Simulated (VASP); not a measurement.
Wanted: the native input for a VASP 6.6.1 run.

```yaml
Task: single point
Functional: PBE
Potentials_or_basis: VASP PAW PBE potentials, release 64 (Ti_sv, Al)
Cutoff: 400 eV
k_mesh: 2 × 2 × 2
Occupations: methfessel-paxton, width 0.1 eV
Spin: no spin polarisation
Dipole_correction: no
Further_INCAR_settings: LREAL = Auto; ALGO = Normal; EDIFF = 1e-06; NBANDS = 99
```

The structure of Ti7Al24 (a cell with a defect) lies in POSCAR:

```
Ti7Al24
1.0
    7.6895028900      0.0000000000      0.0000000000
    0.0000000000      7.6895028900      0.0000000000
    0.0000000000      0.0000000000      8.6237151200
Ti Al
7 24
Direct
    0.0344508616      0.0085853404     -0.0001853030
    0.0323897401      0.5048867340     -0.0001991021
    0.0425933906      0.4912937877      0.4998425783
    0.5242392204      0.0061217221     -0.0001824040
    0.7620625265      0.2438781839      0.4998140523
    0.5250154734      0.5094333218     -0.0001883179
    0.7854213837      0.7716561246      0.4998155598
    0.0533524736      0.0056408068      0.4998178790
    0.2798649055      0.2582440020     -0.0001803167
    0.0222024756      0.2550952939      0.2498500901
    0.2806142388      0.0080879090      0.7614655527
    0.0221985741      0.2550858005      0.7497839284
    0.2806108575      0.0080873889      0.2381685818
   -0.4500583522      0.5360607908      0.4998035000
    0.2763945902      0.7570491985     -0.0001825199
    0.0274850017      0.7552774325      0.2536598171
    0.2828852568      0.5073685589      0.7548304773
    0.0274840914      0.7552834147      0.7459704907
    0.2828692610      0.5073686890      0.2448038891
    0.4982981416     -0.0213293372      0.4998145161
    0.7795999411      0.2551441918     -0.0001830997
    0.5390915459      0.2553244375      0.2407224695
    0.7793531111      0.0058319765      0.7532370805
    0.5390920661      0.2553168947      0.7589112011
    0.7793580529      0.0058335370      0.2463946188
    0.3287852331      0.2848453315      0.4998206620
    0.7817002069      0.7587504789     -0.0001848391
    0.5343263484      0.7597565257      0.2432187254
    0.7802493979      0.5077659838      0.7506007457
    0.5343251779      0.7597571759      0.7564079877
    0.7802592815      0.5077675444      0.2490244599
```

One way to write it, as run:

INCAR

```
SYSTEM = Ti7Al24
PREC     = Accurate       ! precision mode
ENCUT    = 400            ! plane-wave cutoff, eV
EDIFF    = 1E-6           ! SCF threshold, eV
ISMEAR   = 1              ! smearing method
SIGMA    = 0.1            ! smearing width, eV
LREAL    = Auto         
LASPH    = .True.         ! aspherical terms in the spheres
NELM     = 120            ! most SCF steps
ALGO     = Normal         ! electronic algorithm
ISIF     = 2              ! what is computed and relaxed
LWAVE    = .False.        ! write WAVECAR
LCHARG   = .False.        ! write CHGCAR
GGA      = PE             ! functional
NBANDS   = 99             ! bands
GGA_COMPAT= .False.
```

KPOINTS

```
Automatic mesh
0
Gamma
  2 2 2
  0 0 0
```

Potentials or basis: VASP PAW PBE potentials, release 64 (Ti_sv, Al).

Command:

```console
$ cat potpaw_PBE.64/Ti_sv/POTCAR potpaw_PBE.64/Al/POTCAR > POTCAR
$ mpirun -np 1 vasp_std > vasp.out
```

It gave:

```yaml
Pressure: 0.2 GPa
Largest_force: 0.718 eV/Å
Band_gap_on_the_k_mesh: zero (bands 78 and 79 overlap by 0.22 eV)
```

Caveat: the k points lie up to 0.41 Å⁻¹ apart.

Wall time 11 min on 1 thread of Oxide Virtual Turin-like Processor, on a shared host, peak memory 0.42 GiB.
